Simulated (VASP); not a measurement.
## Na3Zn4S6 (a cell with a defect): single point with PBEsol

The system is Na3Zn4S6 (a cell with a defect).

```
Na Zn S
1.0
     7.01896    0.00000    0.00000
     0.00000    7.06957    0.00000
    -3.31386    0.00000    6.21363
Na Zn S
3 4 6
Direct
  0.15414 0.22907 0.76690
  0.13387 0.19522 0.26324
  0.87281 0.62053 0.04686
  0.67380 0.05354 0.97592
  0.37994 0.59606 0.62902
  0.33632 0.91598 0.10356
  0.67581 0.41812 0.46908
  0.60229 0.31771 0.70160
  0.36738 0.89506 0.78140
  0.45792 0.71279 0.36439
  0.49411 0.20956 0.14714
  0.94419 0.95773 0.88960
  0.98839 0.52511 0.48624
```

- Program: VASP 6.6.1
- Task: single point
- Functional: PBEsol
- Potentials or basis: VASP PAW PBE potentials, release 64 (Na_pv, Zn, S)
- Cutoff: 400 eV
- k mesh: 2 × 1 × 2
- Occupations: fermi-dirac, width 0.05 eV
- Spin: no spin polarisation
- Dipole correction: no
- Charge: -1
- Further INCAR settings: ALGO = Normal; EDIFF = 1e-06; NBANDS = 64; NELECT = 106.0

* Largest force: 2.832 eV/Å

Forces in eV/Å, atoms in the order of the input:
```
Na  -0.134  0.113 -0.333
Na   0.133  0.156  0.434
Na  -0.032  0.062  0.064
Zn   0.428  0.493 -0.632
Zn  -0.467  0.340 -0.259
Zn  -0.321 -0.170 -0.877
Zn   1.434  0.975 -2.219
S   -1.948  0.309  2.032
S   -0.324 -1.430 -0.266
S   -0.116 -1.058  0.502
S    0.829  0.607  0.663
S   -0.406  0.114  1.325
S    0.924 -0.512 -0.433
```

Levels at points of the mesh, in eV from the Fermi level:
```
           k point  band 51  band 52  band 53  band 54  band 55  band 56
(0.00, 0.00, 0.00)    -1.10    -0.78    -0.62     0.61     1.87     2.55
(0.50, 0.00, 0.00)    -1.39    -1.17    -0.70     1.79     2.22     2.42
(0.00, 0.00, 0.50)    -1.45    -1.27    -1.02     1.73     2.38     2.79
(0.50, 0.00, 0.50)    -1.40    -1.30    -1.12     1.81     2.24     2.49
```

Wall time 99 s on 1 thread of Intel Xeon 8481C, on a shared host, peak memory 0.33 GiB.

Caveat: the k points lie up to 0.89 Å⁻¹ apart, too coarse for converged energies, forces and pressures; the cell carries a net charge on a neutralising background, which shifts energy and pressure; the cell is charged against a uniform background, so pressure and absolute levels hang on convention; the PAW data sets were made with another functional, which shifts forces and pressure a little.
